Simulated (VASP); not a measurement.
# Al4GaRu2 (P1) in VASP: relaxation of cell and atoms with PBE

Aim: the relaxation of cell and atoms of Al4GaRu2 with PBE.

All numbers are computed with VASP 6.6.1; they aren't measurements. Logs are shortened: lines on timing, memory, paths and dates and some standing lists are left out, and cuts for length are marked.

### Step 1. The cell of the first run

The typed cell holds 7 atoms: a = 4.326 Å, b = 4.903 Å, c = 5.080 Å, α = 95.71°, β = 93.24°, γ = 92.03°.

### Step 2. Relaxation of cell and atoms, PBE

Contents of INCAR:

```
PREC = Accurate
ENCUT = 600
EDIFF = 1E-6
ISMEAR = 0
SIGMA = 0.2
LREAL = False
LASPH = True
NELM = 100
ALGO = Fast
ISIF = 3
LWAVE = False
LCHARG = False
GGA = PE
IBRION = 2
NSW = 80
EDIFFG = -0.025
```

Contents of KPOINTS:

```
Automatic mesh
0
Gamma
  6 4 4
```

Contents of POSCAR:

```
Al4GaRu2
1.0
   -0.2584081572     -0.0327759008      4.3180943783
    3.2830768721     -3.6416587619     -0.0054427822
    3.4153909297      3.7601309594     -0.0549829574
Al Ga Ru
4 1 2
Direct
    0.2480801234      0.3411218235      0.9860989393
    0.7417972580      0.6353895339      0.0353070478
    0.7689377082      0.0405248976      0.6463125491
    0.2186171570      0.9772198306      0.3517093000
    0.0192408583      0.4790914084      0.4769438885
    0.2530073932      0.8923397087      0.8392607839
    0.7503195018      0.1343127973      0.1643674914
```

Potentials or basis: VASP PAW PBE potentials, release 64 (Al, Ga_d, Ru_pv).

Run with:

```sh
> cat potpaw_PBE.64/Al/POTCAR potpaw_PBE.64/Ga_d/POTCAR potpaw_PBE.64/Ru_pv/POTCAR > POTCAR
> mpirun -np 1 vasp_std > vasp.out
```

OUTCAR:

```text
PREC = Accurate
   ENCUT = 600
   EDIFF = 1E-6
   ISMEAR = 0
   LREAL = False
   LASPH = True
   NELM = 100
   ISIF = 3
   GGA = PE
   IBRION = 2
   NSW = 80
   EDIFFG = -0.025

 ion  position               nearest neighbor table
   1  0.248  0.341  0.986-   6 2.25   2 2.52   7 2.59   7 2.59   2 2.67   4 2.71   5 2.77   5 2.87
                             6 2.87   3 2.88   3 3.22
   2  0.742  0.635  0.035-   7 2.47   1 2.52   7 2.61   1 2.67   5 2.68   6 2.69   6 2.79   4 2.91
                             3 2.94   4 3.26
   3  0.769  0.041  0.646-   6 2.43   4 2.53   7 2.53   6 2.60   5 2.62   7 2.63   4 2.73   1 2.88
                             2 2.94   5 3.06   1 3.22
   4  0.219  0.977  0.352-   7 2.38   3 2.53   6 2.55   6 2.61   7 2.66   5 2.67   1 2.71   5 2.71
                             3 2.73   2 2.91   2 3.26
   5  0.019  0.479  0.477-   7 2.42   3 2.62   4 2.67   2 2.68   4 2.71   6 2.72   1 2.77   1 2.87
                             3 3.06
   6  0.253  0.892  0.839-   1 2.25   3 2.43   4 2.55   3 2.60   4 2.61   2 2.69   5 2.72   2 2.79
                             7 2.79   1 2.87   7 3.01
   7  0.750  0.134  0.164-   4 2.38   5 2.42   2 2.47   3 2.53   1 2.59   1 2.59   2 2.61   3 2.63
                             4 2.66   6 2.79   6 3.01

  LATTYP: Found a triclinic cell.
 ALAT       =    11.3003877217
 B/A-ratio  =     0.3828137329
 C/A-ratio  =     1.0162666149
 COS(alpha) =     0.0052698666
 COS(beta)  =     0.6307036655
 COS(gamma) =     0.7555893741

  Lattice vectors:

 A1 = (   0.3845022568,  -7.3362379197,  -8.5866485814)
 A2 = (   0.2584081572,   0.0327759008,  -4.3180943783)
 A3 = (   3.1507628145, -11.0434484832,   0.0440973930)

Analysis of symmetry for initial positions (statically):
=====================================================================
 Subroutine PRICEL returns:
 Original cell was already a primitive cell.

 Routine SETGRP: Setting up the symmetry group for a
 triclinic supercell.

 Subroutine GETGRP returns: Found  1 space group operations
 (whereof  1 operations were pure point group operations)
 out of a pool of  2 trial point group operations.

The static configuration has the point symmetry C_1 .

Analysis of symmetry for dynamics (positions and initial velocities):
=====================================================================
 Subroutine PRICEL returns:
 Original cell was already a primitive cell.

 Routine SETGRP: Setting up the symmetry group for a
 triclinic supercell.

 Subroutine GETGRP returns: Found  1 space group operations
 (whereof  1 operations were pure point group operations)
 out of a pool of  2 trial point group operations.

The dynamic configuration has the point symmetry C_1 .

 Subroutine INISYM returns: Found  1 space group operations
 (whereof  1 operations are pure point group operations),
 and found     1 'primitive' translations

----------------------------------------------------------------------------------------

                                     Primitive cell

  volume of cell :     106.9508

  direct lattice vectors                    reciprocal lattice vectors
    -0.258408157 -0.032775901  4.318094378     0.002063517  0.001514005  0.231718616
     3.283076872 -3.641658762 -0.005442782     0.151796909 -0.137762174  0.008038333
     3.415390930  3.760130959 -0.054982957     0.147032160  0.132539744  0.009804885

  length of vectors
     4.325943608  4.903091057  5.080010154     0.231732750  0.205147101  0.198195297

  position of ions in fractional coordinates (direct lattice)
     0.248080123  0.341121824  0.986098939
     0.741797258  0.635389534  0.035307048
     0.768937708  0.040524898  0.646312549
     0.218617157  0.977219831  0.351709300
     0.019240858  0.479091408  0.476943889
     0.253007393  0.892339709  0.839260784
     0.750319502  0.134312797  0.164367491

  ion indices of the primitive-cell ions
   primitive index   ion index
                 1           1
                 2           2
                 3           3
                 4           4
                 5           5
                 6           6
                 7           7

----------------------------------------------------------------------------------------

 KPOINTS: Automatic mesh

Automatic generation of k-mesh.
 Grid dimensions read from file:
 generate k-points for:    6    4    4

 Generating k-lattice:

  Cartesian coordinates                     Fractional coordinates (reciprocal lattice)
     0.000343919  0.000252334  0.038619769     0.166666667  0.000000000  0.000000000
     0.037949227 -0.034440544  0.002009583    -0.000000000  0.250000000  0.000000000
     0.036758040  0.033134936  0.002451221     0.000000000 -0.000000000  0.250000000

  Length of vectors
     0.038622125  0.051286775  0.049548824

  Shift w.r.t. Gamma in fractional coordinates (k-lattice)
     0.000000000  0.000000000  0.000000000

 Subroutine IBZKPT returns following result:
 ===========================================

 Found     52 irreducible k-points:

 Following reciprocal coordinates:
            Coordinates               Weight
  0.000000  0.000000  0.000000      1.000000
  0.166667 -0.000000  0.000000      2.000000
  0.333333  0.000000  0.000000      2.000000
  0.500000 -0.000000  0.000000      1.000000
  0.000000  0.250000 -0.000000      2.000000
  0.166667  0.250000 -0.000000      2.000000
[... 16 lines left out ...]
  0.333333  0.250000  0.250000      2.000000
  0.500000  0.250000  0.250000      2.000000
 [... further k-points ...]
   k-points           NKPTS =     52   k-points in BZ     NKDIM =     52   number of bands    NBANDS=     31
   number of dos      NEDOS =    301   number of ions     NIONS =      7
   total plane-waves  NPLWV =  60480
   dimension x,y,z NGX =    36 NGY =   40 NGZ =   42
   dimension x,y,z NGXF=    72 NGYF=   80 NGZF=   84
   ions per type =               4   1   2
   NGX,Y,Z   is equivalent  to a cutoff of  13.83, 13.56, 13.74 a.u.
   NGXF,Y,Z  is equivalent  to a cutoff of  27.67, 27.13, 27.49 a.u.
 SYSTEM =  unknown system
   PREC   = accura    normal or accurate (medium, high low for compatibility)
   ISTART =      0    job   : 0-new  1-cont  2-samecut
   ICHARG =      2    charge: 1-file 2-atom 10-const
   ISPIN  =      1    spin polarized calculation?
   LNONCOLLINEAR =      F non collinear calculations
   LSORBIT =      F    spin-orbit coupling
   LASPH  =      T    aspherical Exc in radial PAW
   ENCUT  =  600.0 eV  44.10 Ry    6.64 a.u.   8.64  9.79 10.15*2*pi/ulx,y,z
   NELM   =    100;   NELMIN=  2; NELMDL= -5     # of ELM steps
   EDIFF  = 0.1E-05   stopping-criterion for ELM
   LREAL  =      F    real-space projection
   EDIFFG = -.3E-01   stopping-criterion for IOM
   NSW    =     80    number of steps for IOM
   IBRION =      2    ionic relax: 0-MD 1-quasi-New 2-CG
   NFREE  =      1    steps in history (QN), initial steepest desc. (CG)
   ISIF   =      3    stress and relaxation
   ISYM   =      2    0-nonsym 1-usesym 2-fastsym
   POTIM  = 0.5000    time-step for ionic-motion
   TEBEG  =    0.0;   TEEND  =   0.0 temperature during run
   PSTRESS=    0.0 pullay stress
   NELECT =      53.0000    total number of electrons
   NUPDOWN=      -1.0000    fix difference up-down
   EMIN   =  10.00;   EMAX   =-10.00  energy-range for DOS
   EFERMI =   0.00;   METHOD = LEGACY
   ISMEAR =     0;   SIGMA  =   0.20  broadening in eV -4-tet -1-fermi 0-gaus
   EFERMI_NEDOS =   21; number of points for ismear=-14 and -15
   IALGO  =     68    algorithm
   IMIX   =      4    mixing-type and parameters
     AMIX     =   0.40;   BMIX     =  1.00
     AMIX_MAG =   1.60;   BMIX_MAG =  1.00
  volume/ion in A,a.u.               =      15.28       103.11
  Fermi-wavevector in a.u.,A,eV,Ry     =   1.295504  2.448148 22.835079  1.678331
  Thomas-Fermi vector in A             =   2.427020
   LORBIT       =      0    0 simple, 1 ext, 2 COOP (PROOUT), +10 PAW based schemes
   GGA     = PE    functional components
   LHFCALC =     F    Hartree Fock is set to
   AEXX    =    0.0000 exact exchange contribution
   IVDW    =     0    specifies the selected vdW correction
   LEPSILON=     F    determine dielectric tensor
   LRPA    =     F    only Hartree local field effects (RPA)
 conjugate gradient relaxation of ions
 non-spin polarized calculation
 RMM-DIIS sequential band-by-band and
 Gauss-broadening in eV      SIGMA  =   0.20
  energy-cutoff  :      600.00
  volume of cell :      106.95
 maximum number of plane-waves:      3586
 NGX is ok and might be reduce to    36

--------------------------------------- Ionic step        1  -------------------------------------------

 number of electron      53.0000002 magnetization

 Free energy of the ion-electron system (eV)
  ---------------------------------------------------
  ext. energy  EPLUGINS =         0.00000000
  ---------------------------------------------------
  free energy    TOTEN  =       -38.68907462 eV

  energy without entropy =      -38.64846890  energy(sigma->0) =      -38.66877176

------------------------ aborting loop because EDIFF is reached ----------------------------------------

  FORCE on cell =-STRESS in cart. coord.  units (eV):
  Direction    XX          YY          ZZ          XY          YZ          ZX
  --------------------------------------------------------------------------------------
  -------------------------------------------------------------------------------------
  Total        7.2299793      5.8462944      7.3030754     -2.9446991      1.8630767      0.4338853
  in kB      108.3087812     87.5804753    109.4037989    -44.1130954     27.9098395      6.4998228
  external PRESSURE =     101.7643518 kB  Pullay stress =       0.0000000 kB
[... 104 lines left out ...]
  FREE ENERGIE OF THE ION-ELECTRON SYSTEM (eV)
  ---------------------------------------------------
  free  energy   TOTEN  =       -39.6633890466 eV

  energy  without entropy=      -39.6184112452  energy(sigma->0) =      -39.64090015

[... ionic steps 4 to 18 ...]

--------------------------------------- Ionic step       19  -------------------------------------------

 number of electron      53.0000003 magnetization

------------------------ aborting loop because EDIFF is reached ----------------------------------------

  FORCE on cell =-STRESS in cart. coord.  units (eV):
  Direction    XX          YY          ZZ          XY          YZ          ZX
  --------------------------------------------------------------------------------------
  -------------------------------------------------------------------------------------
  Total       -0.0641521     -0.0001627     -0.0366625     -0.0024877      0.0161054      0.0133875
  in kB       -0.9255787     -0.0023477     -0.5289631     -0.0358922      0.2323671      0.1931537
  external PRESSURE =      -0.4856298 kB  Pullay stress =       0.0000000 kB
[... 67 lines left out ...]
  energy  without entropy=      -40.0529753636  energy(sigma->0) =      -40.07465840

--------------------------------------- Ionic step       21  -------------------------------------------

 number of electron      53.0000003 magnetization

 Free energy of the ion-electron system (eV)
  ---------------------------------------------------
  ext. energy  EPLUGINS =         0.00000000
  ---------------------------------------------------
  free energy    TOTEN  =       -40.09644534 eV

  energy without entropy =      -40.05307982  energy(sigma->0) =      -40.07476258

 E-fermi :   8.3705     XC(G=0): -11.2153

 val. band max:        8.3408860780   @ k =   0.3333  -0.2500   0.2500
 cond. band min:       8.3818941452   @ k =   0.1667  -0.0000   0.0000
 fundamental gap:      0.0410080673
 Fermi energy:         8.3705450565

 k-point     1 :       0.0000    0.0000    0.0000
  band No.  band energies     occupation
      1     -33.9840      2.00000
      2     -33.9112      2.00000
      3     -33.7954      2.00000
      4     -33.7867      2.00000
      5     -33.7830      2.00000
      6     -33.7295      2.00000
[... 805 lines left out ...]
     30      10.6549      0.00000
     31      11.9012      0.00000

 [... further k-points ...]

------------------------ aborting loop because EDIFF is reached ----------------------------------------

  FORCE on cell =-STRESS in cart. coord.  units (eV):
  Direction    XX          YY          ZZ          XY          YZ          ZX
  --------------------------------------------------------------------------------------
  -------------------------------------------------------------------------------------
  Total        0.0206187      0.0465842      0.0247238     -0.0015588      0.0113200      0.0101821
  in kB        0.2976680      0.6725255      0.3569313     -0.0225042      0.1634235      0.1469970
  external PRESSURE =       0.4423750 kB  Pullay stress =       0.0000000 kB
[... 22 lines left out ...]
  FREE ENERGIE OF THE ION-ELECTRON SYSTEM (eV)
  ---------------------------------------------------
  free  energy   TOTEN  =       -40.0964453377 eV

  energy  without entropy=      -40.0530798246  energy(sigma->0) =      -40.07476258

 reached required accuracy - stopping structural energy minimisation
```

Run time: 24 min. Hardware: 1 thread of Intel Xeon 6975P-C (Granite Rapids), shared host; peak memory 0.39 GiB.

Results:

```yaml
Free_energy: -40.0964 eV
Relaxed_volume: 15.85 Å³/atom
Relaxed_cell: a = 4.389 Å, b = 5.047 Å, c = 5.047 Å, α = 96.28°, β = 91.98°, γ = 91.96°
Space_group_after_relaxing_to_0.1_Å: C2/m (No. 12)
Energy_gained_by_relaxing: 201.1 meV/atom
Ionic_steps: 21
Pressure_after_relaxing: 0.0 GPa
Largest_force_after_relaxing: 0.013 eV/Å
Band_gap_on_the_k_mesh: zero (an odd number of electrons rules out a gap without spin polarisation)
```

Forces on the atoms (eV/Å):
```
Al   0.002  0.003 -0.006
Al  -0.005 -0.004 -0.002
Al  -0.005  0.008  0.006
Al   0.004 -0.002  0.003
Ga   0.004  0.001 -0.002
Ru   0.000 -0.011  0.006
Ru   0.001  0.005 -0.005
```

Step by step:
| step | energy change (eV) | largest force (eV/Å) | pressure (GPa) | volume (Å³) |
| --- | --- | --- | --- | --- |
| 1 | 0.0000 | 4.8784 | 10.18 | 106.95 |
| 2 | -0.7461 | 0.8480 | -11.21 | 122.62 |
| 3 | -0.9743 | 1.3216 | -5.99 | 116.68 |
| 4 | -1.3093 | 0.6409 | 0.97 | 110.25 |
| 5 | -1.3096 | 0.6595 | 1.23 | 110.05 |
| 6 | -1.3803 | 0.3368 | 0.32 | 110.70 |
| 7 | -1.3897 | 0.2708 | -0.03 | 111.02 |
| 8 | -1.3972 | 0.1550 | 0.00 | 111.00 |
| 9 | -1.3986 | 0.1545 | 0.04 | 110.99 |
| 10 | -1.4015 | 0.1225 | -0.06 | 111.06 |
| 11 | -1.4025 | 0.1192 | -0.14 | 111.12 |
| 12 | -1.4046 | 0.0812 | 0.23 | 110.87 |
| 13 | -1.4052 | 0.0641 | 0.41 | 110.71 |
| 14 | -1.4064 | 0.0511 | 0.00 | 111.00 |
| 15 | -1.4066 | 0.0488 | -0.11 | 111.11 |
| 16 | -1.4065 | 0.0514 | -0.39 | 111.32 |
| 17 | -1.4066 | 0.0509 | -0.18 | 111.16 |
| 18 | -1.4071 | 0.0332 | -0.12 | 111.10 |
| 19 | -1.4073 | 0.0347 | -0.05 | 111.05 |
| 20 | -1.4073 | 0.0369 | -0.04 | 111.04 |
| 21 | -1.4074 | 0.0125 | 0.04 | 110.98 |

Final structure:
```cif
data_structure
_symmetry_space_group_name_H-M 'P 1'
_symmetry_Int_Tables_number 1
_cell_length_a 4.3893
_cell_length_b 5.0468
_cell_length_c 5.0469
_cell_angle_alpha 96.280
_cell_angle_beta 91.982
_cell_angle_gamma 91.957
_cell_volume 110.98
loop_
_atom_site_label
_atom_site_type_symbol
_atom_site_fract_x
_atom_site_fract_y
_atom_site_fract_z
_atom_site_occupancy
Al1 Al 0.25630 0.34468 0.97491 1
Al2 Al 0.74386 0.65535 0.02515 1
Al3 Al 0.74351 0.02539 0.65534 1
Al4 Al 0.25598 0.97478 0.34468 1
Ga1 Ga 0.00055 0.49990 0.49982 1
Ru1 Ru 0.24296 0.83754 0.83787 1
Ru2 Ru 0.75685 0.16235 0.16223 1
```

Levels at points of the mesh, in eV from the Fermi level:
```csv
k point,band 24,band 25,band 26,band 27,band 28,band 29,band 30,band 31
"(0.00, 0.00, 0.00)",-1.19,-0.84,-0.75,-0.06,0.27,1.30,3.42,3.69
"(0.50, 0.00, 0.00)",-1.53,-1.44,-1.32,-1.14,0.88,1.79,2.17,2.38
"(0.00, 0.50, 0.00)",-1.37,-1.01,-0.37,0.20,1.35,1.82,2.37,3.35
"(0.50, 0.50, 0.00)",-1.73,-1.30,-0.79,-0.72,0.90,1.87,2.52,2.54
"(0.00, 0.00, 0.50)",-1.37,-1.01,-0.38,0.20,1.35,1.81,2.37,3.35
"(0.50, 0.00, 0.50)",-1.73,-1.30,-0.79,-0.72,0.90,1.87,2.52,2.54
"(0.00, 0.50, 0.50)",-1.34,-1.16,0.85,0.91,1.23,1.79,2.49,3.31
"(0.50, 0.50, 0.50)",-1.73,-1.62,-0.82,-0.62,0.85,0.93,4.02,4.97
```

The gap in the log of VASP goes by the Fermi energy; the results here count the filled bands.